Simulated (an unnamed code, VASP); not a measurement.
## Two plane-wave programs on SiNi

```
Si Ni
1.0
     5.17664    0.00000    0.00000
     0.00000    3.35515    0.00000
     0.00000    0.00000    5.63745
Si Ni
4 4
Direct
  0.32086 0.75000 0.08264
  0.17914 0.25000 0.58264
  0.82086 0.75000 0.41736
  0.67914 0.25000 0.91736
  0.00798 0.25000 0.18874
  0.49202 0.75000 0.68874
  0.50798 0.25000 0.31126
  0.99202 0.75000 0.81126
```

Alike in both runs: functional PBE; k mesh 8 × 10 × 6; occupations fermi-dirac, width 0.15 eV; no spin polarisation.

The unnamed code relaxed the structure, and its values are those at the end. VASP's run is a single point on that final structure, the one shown.

```csv
,VASP,unnamed code
version,VASP 6.6.1,unnamed code
potentials or method,"VASP PAW PBE potentials, release 64 (Si, Ni)","scalar-relativistic, plane waves, PAW"
plane-wave cutoff (eV),520,420
valence electrons in the cell,56,88
```

|  | VASP | unnamed code | unnamed code less VASP |
| --- | --- | --- | --- |
| gap on the k mesh at the Fermi level (eV) | none | none | - |
| pressure (GPa) | 0.0 | 0.0 | +0.01 |
| rms of the force components (eV/Å) | 0.004 | 0.000 | -0.0042 |

A gap of «none» marks a metal or a gap that the smearing closes. With one functional, cell and mesh, what is left measures potentials, basis and numerics. VASP's potentials hold 56 valence electrons a cell and the unnamed code's 88, so a difference there can come from the potentials and not from the codes.

Run times:

|  | unnamed code | VASP |
| --- | --- | --- |
| wall time | 49 s | not given |
| run on | 4 threads | 1 core |
| processor | Arm Neoverse V2 | Intel Xeon Platinum 8259CL (Skylake/Cascade Lake) |
| launch command | `dft run input.yaml --threads 4 --pin off --max-ram 10240MiB --backend cpu --events-out ev --progress --plain --runs-dir out` | `mpirun -np 1 vasp_std > vasp.out` |

Each run was timed once on a host shared with other jobs, which can slow it. The unnamed code's time covers its whole relaxation, of 6 steps. The unnamed code was a development build.
